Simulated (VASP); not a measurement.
# SrRe (Pm-3m) in VASP: notebook

SrRe is run at these levels: r2SCAN, PBE; tasks: single point.

All numbers are computed with VASP 6.6.1; they aren't measurements. Logs are shortened: lines on timing, memory, paths and dates and some standing lists are left out, and cuts for length are marked.

## (1) The cell of the first run

Symmetry: Pm-3m, No. 221, cubic system. The conventional cell has a = 3.639 Å, b = 3.639 Å, c = 3.639 Å, α = 90.00°, β = 90.00°, γ = 90.00°. Sr (site symmetry m-3m) has 8 Re at 3.15 Å and 6 Sr at 3.64 Å within 4.1 Å. Within 4.1 Å of Re (site symmetry m-3m) lie 8 Sr at 3.15 Å and 6 Re at 3.64 Å.

## (2) Single point, r2SCAN

File POSCAR:

```
SrRe
1.0
    3.6386404770      0.0000000000      0.0000000000
    0.0000000000      3.6386404770      0.0000000000
    0.0000000000      0.0000000000      3.6386404770
Sr Re
1 1
Direct
    0.0000000000      0.0000000000      0.0000000000
    0.5000000000      0.5000000000      0.5000000000
```

File INCAR.step1:

```
PREC     = Accurate       # precision mode
ENCUT    = 660            # plane-wave cutoff, eV
ISMEAR   = 0              # smearing method
SIGMA    = 0.05           # smearing width, eV
LREAL    = F              # projectors in reciprocal space
LASPH    = T              # aspherical terms in the spheres
NELM     = 120            # most SCF steps
NBANDS   = 16             # bands
GGA      = PE             # functional
ALGO     = Normal         # electronic algorithm
EDIFF    = 1E-5           # SCF threshold, eV
LWAVE    = T              # write WAVECAR
LCHARG   = F              # write CHGCAR
GGA_COMPAT= F
```

File INCAR.step2:

```
PREC     = Accurate       # precision mode
ENCUT    = 660            # plane-wave cutoff, eV
EDIFF    = 1E-6           # SCF threshold, eV
ISMEAR   = 0              # smearing method
SIGMA    = 0.05           # smearing width, eV
LREAL    = F              # projectors in reciprocal space
LASPH    = T              # aspherical terms in the spheres
NELM     = 120            # most SCF steps
ALGO     = Normal         # electronic algorithm
ISIF     = 2              # what is computed and relaxed
LWAVE    = F              # write WAVECAR
LCHARG   = F              # write CHGCAR
METAGGA  = R2SCAN         # meta-GGA
LMIXTAU  = T            
NBANDS   = 16             # bands
ISTART   = 1            
GGA_COMPAT= F
```

File KPOINTS:

```
Automatic mesh
0
Gamma
  10 10 10
```

Potentials or basis: VASP PAW PBE potentials, release 64 (Sr_sv, Re).

Launch:

```sh
$ cat potpaw_PBE.64/Sr_sv/POTCAR potpaw_PBE.64/Re/POTCAR > POTCAR
$ cp INCAR.step1 INCAR
$ mpirun -np 1 vasp_std > vasp.out
$ cp INCAR.step2 INCAR
$ mpirun -np 1 vasp_std > vasp.out
```

OUTCAR:

```text
PREC = Accurate
   ENCUT = 660
   EDIFF = 1E-6
   ISMEAR = 0
   LREAL = F
   LASPH = T
   NELM = 120
   ISIF = 2
   METAGGA = R2SCAN
   ISTART = 1

 ion  position               nearest neighbor table
   1  0.000  0.000  0.000-   2 3.15   2 3.15   2 3.15   2 3.15   2 3.15   2 3.15   2 3.15   2 3.15

   2  0.500  0.500  0.500-   1 3.15   1 3.15   1 3.15   1 3.15   1 3.15   1 3.15   1 3.15   1 3.15

  LATTYP: Found a simple cubic cell.
 ALAT       =     3.6386404770

  Lattice vectors:

 A1 = (   3.6386404770,   0.0000000000,   0.0000000000)
 A2 = (   0.0000000000,   3.6386404770,   0.0000000000)
 A3 = (   0.0000000000,   0.0000000000,   3.6386404770)

Analysis of symmetry for initial positions (statically):
=====================================================================
 Subroutine PRICEL returns:
 Original cell was already a primitive cell.

 Routine SETGRP: Setting up the symmetry group for a
 simple cubic supercell.

 Subroutine GETGRP returns: Found 48 space group operations
 (whereof 48 operations were pure point group operations)
 out of a pool of 48 trial point group operations.

The static configuration has the point symmetry O_h .

Analysis of symmetry for dynamics (positions and initial velocities):
=====================================================================
 Subroutine PRICEL returns:
 Original cell was already a primitive cell.

 Routine SETGRP: Setting up the symmetry group for a
 simple cubic supercell.

 Subroutine GETGRP returns: Found 48 space group operations
 (whereof 48 operations were pure point group operations)
 out of a pool of 48 trial point group operations.

The dynamic configuration has the point symmetry O_h .

 Subroutine INISYM returns: Found 48 space group operations
 (whereof 48 operations are pure point group operations),
 and found     1 'primitive' translations

----------------------------------------------------------------------------------------

                                     Primitive cell

  volume of cell :      48.1745

  direct lattice vectors                    reciprocal lattice vectors
     3.638640477  0.000000000  0.000000000     0.274827922  0.000000000  0.000000000
     0.000000000  3.638640477  0.000000000     0.000000000  0.274827922  0.000000000
     0.000000000  0.000000000  3.638640477     0.000000000  0.000000000  0.274827922

  length of vectors
     3.638640477  3.638640477  3.638640477     0.274827922  0.274827922  0.274827922

  position of ions in fractional coordinates (direct lattice)
     0.000000000  0.000000000  0.000000000
     0.500000000  0.500000000  0.500000000

  ion indices of the primitive-cell ions
   primitive index   ion index
                 1           1
                 2           2

----------------------------------------------------------------------------------------

 KPOINTS: Automatic mesh

Automatic generation of k-mesh.
 Grid dimensions read from file:
 generate k-points for:   10   10   10

 Generating k-lattice:

  Cartesian coordinates                     Fractional coordinates (reciprocal lattice)
     0.027482792  0.000000000  0.000000000     0.100000000  0.000000000  0.000000000
     0.000000000  0.027482792  0.000000000     0.000000000  0.100000000  0.000000000
     0.000000000  0.000000000  0.027482792     0.000000000  0.000000000  0.100000000

  Length of vectors
     0.027482792  0.027482792  0.027482792

  Shift w.r.t. Gamma in fractional coordinates (k-lattice)
     0.000000000  0.000000000  0.000000000

 Subroutine IBZKPT returns following result:
 ===========================================

 Found     56 irreducible k-points:

 Following reciprocal coordinates:
            Coordinates               Weight
  0.000000  0.000000  0.000000      1.000000
  0.100000  0.000000  0.000000      6.000000
  0.200000  0.000000  0.000000      6.000000
  0.300000  0.000000  0.000000      6.000000
  0.400000  0.000000  0.000000      6.000000
  0.500000  0.000000  0.000000      3.000000
[... 16 lines left out ...]
  0.200000  0.100000  0.100000     24.000000
  0.300000  0.100000  0.100000     24.000000
 [... further k-points ...]
   k-points           NKPTS =     56   k-points in BZ     NKDIM =     56   number of bands    NBANDS=     16
   number of dos      NEDOS =    301   number of ions     NIONS =      2
   total plane-waves  NPLWV =  27000
   dimension x,y,z NGX =    30 NGY =   30 NGZ =   30
   dimension x,y,z NGXF=    60 NGYF=   60 NGZF=   60
   ions per type =               1   1
   NGX,Y,Z   is equivalent  to a cutoff of  13.71, 13.71, 13.71 a.u.
   NGXF,Y,Z  is equivalent  to a cutoff of  27.41, 27.41, 27.41 a.u.
 SYSTEM =  unknown system
   PREC   = accura    normal or accurate (medium, high low for compatibility)
   ISTART =      1    job   : 0-new  1-cont  2-samecut
   ICHARG =      0    charge: 1-file 2-atom 10-const
   ISPIN  =      1    spin polarized calculation?
   LNONCOLLINEAR =      F non collinear calculations
   LSORBIT =      F    spin-orbit coupling
   LASPH  =      T    aspherical Exc in radial PAW
   ENCUT  =  660.0 eV  48.51 Ry    6.96 a.u.   7.62  7.62  7.62*2*pi/ulx,y,z
   NELM   =    120;   NELMIN=  2; NELMDL=  0     # of ELM steps
   EDIFF  = 0.1E-05   stopping-criterion for ELM
   LREAL  =      F    real-space projection
   EDIFFG = 0.1E-04   stopping-criterion for IOM
   NSW    =      0    number of steps for IOM
   IBRION =     -1    ionic relax: 0-MD 1-quasi-New 2-CG
   NFREE  =      0    steps in history (QN), initial steepest desc. (CG)
   ISIF   =      2    stress and relaxation
   ISYM   =      2    0-nonsym 1-usesym 2-fastsym
   POTIM  = 0.5000    time-step for ionic-motion
   TEBEG  =    0.0;   TEEND  =   0.0 temperature during run
   PSTRESS=    0.0 pullay stress
   NELECT =      17.0000    total number of electrons
   NUPDOWN=      -1.0000    fix difference up-down
   EMIN   =  10.00;   EMAX   =-10.00  energy-range for DOS
   EFERMI =   0.00;   METHOD = LEGACY
   ISMEAR =     0;   SIGMA  =   0.05  broadening in eV -4-tet -1-fermi 0-gaus
   EFERMI_NEDOS =   21; number of points for ismear=-14 and -15
   IALGO  =     38    algorithm
   IMIX   =      4    mixing-type and parameters
     AMIX     =   0.40;   BMIX     =  1.00
     AMIX_MAG =   1.60;   BMIX_MAG =  1.00
  volume/ion in A,a.u.               =      24.09       162.55
  Fermi-wavevector in a.u.,A,eV,Ry     =   1.156872  2.186171 18.209397  1.338353
  Thomas-Fermi vector in A             =   2.293488
   LORBIT       =      0    0 simple, 1 ext, 2 COOP (PROOUT), +10 PAW based schemes
   METAGGA = R2SCAN    functional components
   LHFCALC =     F    Hartree Fock is set to
   AEXX    =    0.0000 exact exchange contribution
   IVDW    =     0    specifies the selected vdW correction
   LEPSILON=     F    determine dielectric tensor
   LRPA    =     F    only Hartree local field effects (RPA)
 non-spin polarized calculation
 Gauss-broadening in eV      SIGMA  =   0.05
  energy-cutoff  :      660.00
  volume of cell :       48.17
 maximum number of plane-waves:      1868
   NGX = 15   NGY = 15   NGZ = 15

 number of electron      16.9999999 magnetization

 Free energy of the ion-electron system (eV)
  ---------------------------------------------------
  ext. energy  EPLUGINS =         0.00000000
  ---------------------------------------------------
  free energy    TOTEN  =       -63.56326656 eV

  energy without entropy =      -63.55752454  energy(sigma->0) =      -63.56039555

 E-fermi :   3.4702     XC(G=0): -11.3520

 val. band max:        3.4680412891   @ k =   0.4000   0.2000   0.1000
 cond. band min:       3.4864948522   @ k =   0.3000   0.1000   0.0000
 fundamental gap:      0.0184535631
 Fermi energy:         3.4702159872

 k-point     1 :       0.0000    0.0000    0.0000
  band No.  band energies     occupation
      1     -31.5905      2.00000
      2     -12.9027      2.00000
      3     -12.9027      2.00000
      4     -12.9027      2.00000
      5      -1.8760      2.00000
      6       1.2285      2.00000
[... 8 lines left out ...]
     15      11.9235      0.00000
     16      12.6290      0.00000

 k-point     2 :       0.1000    0.0000    0.0000
  band No.  band energies     occupation
      1     -31.5859      2.00000
      2     -12.9695      2.00000
      3     -12.8999      2.00000
      4     -12.8999      2.00000
      5      -1.6842      2.00000
      6       1.2940      2.00000
[... 8 lines left out ...]
     15      11.4772      0.00000
     16      12.5164      0.00000

 k-point     3 :       0.2000    0.0000    0.0000
  band No.  band energies     occupation
      1     -31.5740      2.00000
      2     -13.1387      2.00000
      3     -12.8924      2.00000
      4     -12.8924      2.00000
      5      -1.1417      2.00000
      6       1.4781      2.00000
[... 8 lines left out ...]
     15      11.0580      0.00000
     16      12.2279      0.00000

 k-point     4 :       0.3000    0.0000    0.0000
  band No.  band energies     occupation
      1     -31.5591      2.00000
      2     -13.3381      2.00000
      3     -12.8832      2.00000
      4     -12.8832      2.00000
      5      -0.3454      2.00000
      6       1.7381      2.00000
[... 8 lines left out ...]
     15      11.5689      0.00000
     16      11.8815      0.00000

 k-point     5 :       0.4000    0.0000    0.0000
  band No.  band energies     occupation
      1     -31.5471      2.00000
      2     -13.4924      2.00000
      3     -12.8757      2.00000
      4     -12.8757      2.00000
      5       0.5026      2.00000
      6       1.9858      2.00000
[... 8 lines left out ...]
     15      11.6076      0.00000
     16      12.5656      0.00000

 k-point     6 :       0.5000    0.0000    0.0000
  band No.  band energies     occupation
      1     -31.5424      2.00000
      2     -13.5498      2.00000
      3     -12.8729      2.00000
      4     -12.8729      2.00000
      5       0.9311      2.00000
      6       2.0928      2.00000
[... 8 lines left out ...]
     15      11.5040      0.00000
     16      13.1981      0.00000
[... 267 lines left out ...]
 k-point    21 :       0.5000    0.5000    0.0000
  band No.  band energies     occupation
      1     -31.5044      2.00000
      2     -13.3785      2.00000
      3     -13.3785      2.00000
      4     -12.7967      2.00000
      5       0.2908      2.00000
      6       1.4593      2.00000
[... 8 lines left out ...]
     15      12.1663      0.00000
     16      13.2579      0.00000

 k-point    22 :       0.1000    0.1000    0.1000
  band No.  band energies     occupation
      1     -31.5771      2.00000
      2     -12.9842      2.00000
      3     -12.9486      2.00000
      4     -12.9486      2.00000
      5      -1.3251      2.00000
      6       1.5139      2.00000
[... 8 lines left out ...]
     15      10.7907      0.00000
     16      13.8220      0.00000

 k-point    23 :       0.2000    0.1000    0.1000
  band No.  band energies     occupation
      1     -31.5656      2.00000
      2     -13.1269      2.00000
      3     -12.9520      2.00000
      4     -12.9407      2.00000
      5      -0.8300      2.00000
      6       1.6689      2.00000
[... 8 lines left out ...]
     15      11.0263      0.00000
     16      13.1263      0.00000

 k-point    24 :       0.3000    0.1000    0.1000
  band No.  band energies     occupation
      1     -31.5513      2.00000
      2     -13.3163      2.00000
      3     -12.9345      2.00000
      4     -12.9310      2.00000
      5      -0.1165      2.00000
      6       1.8831      2.00000
[... 8 lines left out ...]
     15      11.3749      0.00000
     16      12.6370      0.00000

 [... further k-points ...]

------------------------ aborting loop because EDIFF is reached ----------------------------------------

  FORCE on cell =-STRESS in cart. coord.  units (eV):
  Direction    XX          YY          ZZ          XY          YZ          ZX
  --------------------------------------------------------------------------------------
  -------------------------------------------------------------------------------------
  Total       -0.1507948     -0.1507948     -0.1507948      0.0000000     -0.0000000      0.0000000
  in kB       -5.0150980     -5.0150980     -5.0150980      0.0000000     -0.0000000      0.0000000
  external PRESSURE =      -5.0150980 kB  Pullay stress =       0.0000000 kB

 VOLUME and BASIS-vectors are now :
 -----------------------------------------------------------------------------
  energy-cutoff  :      660.00
  volume of cell :       48.17
      direct lattice vectors                 reciprocal lattice vectors
     3.638640477  0.000000000  0.000000000     0.274827922  0.000000000  0.000000000
     0.000000000  3.638640477  0.000000000     0.000000000  0.274827922  0.000000000
     0.000000000  0.000000000  3.638640477     0.000000000  0.000000000  0.274827922

 POSITION                                       TOTAL-FORCE (eV/Angst)
 -----------------------------------------------------------------------------------
      0.00000      0.00000      0.00000         0.000000      0.000000      0.000000
      1.81932      1.81932      1.81932         0.000000      0.000000      0.000000
 -----------------------------------------------------------------------------------
    total drift:                                0.000000     -0.000000     -0.000000

  FREE ENERGIE OF THE ION-ELECTRON SYSTEM (eV)
  ---------------------------------------------------
  free  energy   TOTEN  =       -63.5632665559 eV

  energy  without entropy=      -63.5575245401  energy(sigma->0) =      -63.56039555
```

Run time: 3.3 min. Hardware: 1 thread of Intel Xeon 8481C, shared host; peak memory 0.22 GiB.

Results:

```yaml
Free_energy: -63.5633 eV
Pressure: -0.5 GPa
Band_gap_on_the_k_mesh: zero (an odd number of electrons rules out a gap without spin polarisation)
```

Caveat: the PAW data sets were made with another functional, which shifts forces and pressure a little; spin-orbit coupling is left out, which moves the levels of the heavy elements.

(Continued in part 2 of 2.)
